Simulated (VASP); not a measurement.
# SiRu2 (F-43m) in VASP: single point with PBE

Aim: the single point of SiRu2 with PBE.

All numbers are computed with VASP 6.6.1; they aren't measurements. Logs are shortened: lines on timing, memory, paths and dates and some standing lists are left out, and cuts for length are marked.

**1. The cell of the first run**

It takes space group F-43m (No. 216, cubic). The conventional cell has a = 5.672 Å, b = 5.672 Å, c = 5.672 Å, α = 90.00°, β = 90.00°, γ = 90.00°. Within 3.2 Å of Si (site symmetry -43m) lie 10 Ru at 2.46 to 2.84 Å. Within 3.2 Å of Ru (site symmetry -43m) lie 4 Si at 2.46 Å and 4 Ru at 2.46 Å. Ru (site symmetry -43m) has 4 Ru at 2.46 Å and 6 Si at 2.84 Å within 3.2 Å.

**2. Single point, PBE**

INCAR

```
SYSTEM = SiRu2
PREC = Accurate
ENCUT = 520
EDIFF = 1E-6
ISMEAR = 0
SIGMA = 0.1
LREAL = .FALSE.
LASPH = .TRUE.
NELM = 60
ALGO = Fast
ISIF = 2
LWAVE = .FALSE.
LCHARG = .FALSE.
GGA = PE
NBANDS = 23
```

KPOINTS

```
regular mesh
0
G
  6 6 6
  0 0 0
```

POSCAR

```
SiRu2
1.0
    0.0000000000      2.8358792200      2.8358792200
    2.8358792200      0.0000000000      2.8358792200
    2.8358792200      2.8358792200      0.0000000000
Si Ru
1 2
Direct
    0.0000000000      0.0000000000      0.0000000000
    0.7500000000      0.7500000000      0.7500000000
    0.5000000000      0.5000000000      0.5000000000
```

Potentials or basis: VASP PAW PBE potentials, release 64 (Si, Ru_pv).

On the command line:

```console
cat potpaw_PBE.64/Si/POTCAR potpaw_PBE.64/Ru_pv/POTCAR > POTCAR
mpirun -np 1 vasp_std > vasp.out
```

OUTCAR:

```text
SYSTEM = SiRu2
   PREC = Accurate
   ENCUT = 520
   EDIFF = 1E-6
   ISMEAR = 0
   LREAL = .FALSE.
   LASPH = .TRUE.
   NELM = 60
   ISIF = 2
   GGA = PE

 ion  position               nearest neighbor table
   1  0.000  0.000  0.000-   2 2.46   2 2.46   2 2.46   2 2.46   3 2.84   3 2.84   3 2.84   3 2.84
                             3 2.84   3 2.84
   2  0.750  0.750  0.750-   1 2.46   3 2.46   3 2.46   3 2.46   3 2.46   1 2.46   1 2.46   1 2.46

   3  0.500  0.500  0.500-   2 2.46   2 2.46   2 2.46   2 2.46   1 2.84   1 2.84   1 2.84   1 2.84
                             1 2.84   1 2.84

  LATTYP: Found a face centered cubic cell.
 ALAT       =     5.6717584400

  Lattice vectors:

 A1 = (   0.0000000000,   2.8358792200,   2.8358792200)
 A2 = (   2.8358792200,   0.0000000000,   2.8358792200)
 A3 = (   2.8358792200,   2.8358792200,   0.0000000000)

Analysis of symmetry for initial positions (statically):
=====================================================================
 Subroutine PRICEL returns:
 Original cell was already a primitive cell.

 Routine SETGRP: Setting up the symmetry group for a
 face centered cubic supercell.

 Subroutine GETGRP returns: Found 24 space group operations
 (whereof 24 operations were pure point group operations)
 out of a pool of 48 trial point group operations.

The static configuration has the point symmetry T_d .

Analysis of symmetry for dynamics (positions and initial velocities):
=====================================================================
 Subroutine PRICEL returns:
 Original cell was already a primitive cell.

 Routine SETGRP: Setting up the symmetry group for a
 face centered cubic supercell.

 Subroutine GETGRP returns: Found 24 space group operations
 (whereof 24 operations were pure point group operations)
 out of a pool of 48 trial point group operations.

The dynamic configuration has the point symmetry T_d .

 Subroutine INISYM returns: Found 24 space group operations
 (whereof 24 operations are pure point group operations),
 and found     1 'primitive' translations

----------------------------------------------------------------------------------------

                                     Primitive cell

  volume of cell :      45.6135

  direct lattice vectors                    reciprocal lattice vectors
     0.000000000  2.835879220  2.835879220    -0.176312163  0.176312163  0.176312163
     2.835879220  0.000000000  2.835879220     0.176312163 -0.176312163  0.176312163
[... 78 lines left out ...]
   EDIFF  = 0.1E-05   stopping-criterion for ELM
   LREAL  =      F    real-space projection
   EDIFFG = 0.1E-04   stopping-criterion for IOM
   NSW    =      0    number of steps for IOM
   IBRION =     -1    ionic relax: 0-MD 1-quasi-New 2-CG
   NFREE  =      0    steps in history (QN), initial steepest desc. (CG)
   ISIF   =      2    stress and relaxation
   ISYM   =      2    0-nonsym 1-usesym 2-fastsym
   POTIM  = 0.5000    time-step for ionic-motion
   TEBEG  =    0.0;   TEEND  =   0.0 temperature during run
   PSTRESS=    0.0 pullay stress
   NELECT =      32.0000    total number of electrons
   NUPDOWN=      -1.0000    fix difference up-down
   EMIN   =  10.00;   EMAX   =-10.00  energy-range for DOS
   EFERMI =   0.00;   METHOD = LEGACY
   ISMEAR =     0;   SIGMA  =   0.10  broadening in eV -4-tet -1-fermi 0-gaus
   EFERMI_NEDOS =   21; number of points for ismear=-14 and -15
   IALGO  =     68    algorithm
   IMIX   =      4    mixing-type and parameters
     AMIX     =   0.40;   BMIX     =  1.00
     AMIX_MAG =   1.60;   BMIX_MAG =  1.00
  volume/ion in A,a.u.               =      15.20       102.60
  Fermi-wavevector in a.u.,A,eV,Ry     =   1.454656  2.748902 28.790272  2.116025
  Thomas-Fermi vector in A             =   2.571782
   LORBIT       =      0    0 simple, 1 ext, 2 COOP (PROOUT), +10 PAW based schemes
   GGA     = PE    functional components
   LHFCALC =     F    Hartree Fock is set to
   AEXX    =    0.0000 exact exchange contribution
   IVDW    =     0    specifies the selected vdW correction
   LEPSILON=     F    determine dielectric tensor
   LRPA    =     F    only Hartree local field effects (RPA)
 non-spin polarized calculation
 RMM-DIIS sequential band-by-band and
 Gauss-broadening in eV      SIGMA  =   0.10
  energy-cutoff  :      520.00
  volume of cell :       45.61
 maximum number of plane-waves:      1243
 NGX is ok and might be reduce to    30
   NGX = 15   NGY = 15   NGZ = 15

 number of electron      32.0000011 magnetization

 Free energy of the ion-electron system (eV)
  ---------------------------------------------------
  ext. energy  EPLUGINS =         0.00000000
  ---------------------------------------------------
  free energy    TOTEN  =       -23.78671034 eV

  energy without entropy =      -23.76928189  energy(sigma->0) =      -23.77799612

 E-fermi :  10.5343     XC(G=0): -12.3551

 val. band max:       10.5198590203   @ k =   0.5000   0.1667   0.0000
 cond. band min:      10.5431380397   @ k =   0.5000   0.5000   0.0000
 fundamental gap:      0.0232790194
 Fermi energy:        10.5343482925

 k-point     1 :       0.0000    0.0000    0.0000
  band No.  band energies     occupation
      1     -32.9386      2.00000
      2     -32.9386      2.00000
      3     -32.9386      2.00000
      4     -32.2991      2.00000
      5     -32.2991      2.00000
      6     -32.2991      2.00000
[... 405 lines left out ...]
     22      18.6998      0.00000
     23      20.2893      0.00000

------------------------ aborting loop because EDIFF is reached ----------------------------------------

  FORCE on cell =-STRESS in cart. coord.  units (eV):
  Direction    XX          YY          ZZ          XY          YZ          ZX
  --------------------------------------------------------------------------------------
  -------------------------------------------------------------------------------------
  Total        2.3350093      2.3350093      2.3350093      0.0000000      0.0000000      0.0000000
  in kB       82.0174034     82.0174034     82.0174034      0.0000000      0.0000000      0.0000000
  external PRESSURE =      82.0174034 kB  Pullay stress =       0.0000000 kB

 VOLUME and BASIS-vectors are now :
 -----------------------------------------------------------------------------
  energy-cutoff  :      520.00
  volume of cell :       45.61
      direct lattice vectors                 reciprocal lattice vectors
     0.000000000  2.835879220  2.835879220    -0.176312163  0.176312163  0.176312163
     2.835879220  0.000000000  2.835879220     0.176312163 -0.176312163  0.176312163
     2.835879220  2.835879220  0.000000000     0.176312163  0.176312163 -0.176312163

 POSITION                                       TOTAL-FORCE (eV/Angst)
 -----------------------------------------------------------------------------------
      0.00000      0.00000      0.00000        -0.000000     -0.000000     -0.000000
      4.25382      4.25382      4.25382         0.000000      0.000000     -0.000000
      2.83588      2.83588      2.83588         0.000000      0.000000      0.000000
 -----------------------------------------------------------------------------------
    total drift:                                0.000000      0.000000      0.000000

  FREE ENERGIE OF THE ION-ELECTRON SYSTEM (eV)
  ---------------------------------------------------
  free  energy   TOTEN  =       -23.7867103428 eV

  energy  without entropy=      -23.7692818892  energy(sigma->0) =      -23.77799612
```

Wall time 37 s (1 thread of Intel Xeon 8259CL, shared host); peak memory 0.17 GiB.

Results:

- Free energy: -23.7867 eV
- Pressure: 8.2 GPa
- Band gap on the k mesh: zero (band 16 reaches 11.28 eV, above the bottom of band 17 at 10.44 eV)

Levels at points of the mesh, in eV from the Fermi level:
| k point | band 13 | band 14 | band 15 | band 16 | band 17 | band 18 | band 19 | band 20 |
| --- | --- | --- | --- | --- | --- | --- | --- | --- |
| (0.00, 0.00, 0.00) | -2.37 | -2.37 | -2.37 | 0.74 | 0.74 | 4.39 | 4.44 | 4.44 |
| (0.50, 0.00, 0.00) | -3.40 | -1.07 | -1.07 | -0.09 | -0.09 | 0.32 | 4.42 | 4.42 |
| (0.50, 0.50, 0.00) | -2.29 | -2.09 | -1.33 | -1.33 | 0.01 | 0.59 | 0.59 | 0.95 |
